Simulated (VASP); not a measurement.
Wanted: the native input for a VASP 6.6.1 run.

```yaml
Task: single point
Functional: BLYP
Potentials_or_basis: VASP PAW PBE potentials, release 64 (Mn_pv)
Cutoff: 520 eV
k_mesh: 15 × 15 × 15
Occupations: fermi-dirac, width 0.1 eV
Spin: no spin polarisation
Dipole_correction: no
Further_INCAR_settings: ALGO = Normal; EDIFF = 1e-06; NBANDS = 12
```

The structure of Mn lies in POSCAR:

```
Mn
1.0
   -1.4099365103      1.4099365103      1.4099365103
    1.4099365103     -1.4099365103      1.4099365103
    1.4099365103      1.4099365103     -1.4099365103
Mn
1
Direct
    0.0000000000      0.0000000000      0.0000000000
```

These files were run (other wordings do the same):

INCAR

```
SYSTEM = Mn
PREC = Accurate
ENCUT = 520
EDIFF = 1E-6
ISMEAR = -1
SIGMA = 0.1
LREAL = .FALSE.
LASPH = .TRUE.
NELM = 80
ALGO = Normal
ISIF = 2
LWAVE = .FALSE.
LCHARG = .TRUE.
GGA = B5
ALDAX = 1.0
AGGAX = 1.0
AGGAC = 1.0
ALDAC = 0.0
LELF = .TRUE.
LVHAR = .TRUE.
NBANDS = 12
```

KPOINTS

```
regular mesh
0
G
  15 15 15
  0 0 0
```

Potentials or basis: VASP PAW PBE potentials, release 64 (Mn_pv).

Launch:

```sh
$ cat potpaw_PBE.64/Mn_pv/POTCAR > POTCAR
$ mpirun -np 1 vasp_std > vasp.out
```

Results of the run:

```yaml
Pressure: 0.1 GPa
```

Caveat: the PAW data sets were made with another functional, which shifts forces and pressure a little; the run has no spin polarisation.

Run time: 13 s on 1 thread of Intel(R) Xeon(R) Platinum 8375C CPU @ 2.90GHz (Ice Lake), with other jobs on the host, peak memory 0.12 GiB.
